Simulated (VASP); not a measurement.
Input of a VASP 6.6.1 run:

INCAR

```
SYSTEM = AcFeSi
  ALGO = Fast
  EDIFF = 1E-6
  ENCUT = 520
  GGA = PS
  ISIF = 2
  ISMEAR = 0
  ISPIN = 2
  LASPH = .TRUE.
  LCHARG = .FALSE.
  LMAXMIX = 6
  LORBIT = 11
  LREAL = .FALSE.
  LWAVE = .FALSE.
  MAGMOM = 0 2.5 0
  NBANDS = 22
  NELM = 150
  PREC = Accurate
  SIGMA = 0.05
```

KPOINTS

```
k-points
0
G
  6 6 4
  0 0 0
```

POSCAR

```
AcFeSi
1.0
    4.3152456350      0.0000000000      0.0000000000
   -2.1576228175      3.7371123435      0.0000000000
    0.0000000000      0.0000000000      4.6473339981
Ac Fe Si
1 1 1
Direct
    0.0000000000      0.0000000000      0.0000000000
    0.6666666667      0.3333333333      0.5000000000
    0.3333333333      0.6666666667      0.5000000000
```

Potentials or basis: VASP PAW PBE potentials, release 64 (Ac, Fe, Si).

Run with:

```sh
$ cat potpaw_PBE.64/Ac/POTCAR potpaw_PBE.64/Fe/POTCAR potpaw_PBE.64/Si/POTCAR > POTCAR
$ mpirun -np 1 vasp_std > vasp.out
```

(1) Estimate the site moments.

(2) Predict the pressure.

(3) Estimate the net moment.

Results:

(1) Ac -0.03; Fe +2.43; Si -0.00 μB.

(2) -7.8 GPa.

(3) 2.43 μB per cell.

Caveat: the cell stands under tension; the PAW data sets were made with another functional, which shifts forces and pressure a little.

Cost: the PBEsol single point behind this (3 atoms in its input) needed 1.8 min (wall time) on one MPI rank of Intel Xeon Platinum 8259CL (Skylake/Cascade Lake). The host was shared with other jobs, which can slow a run.
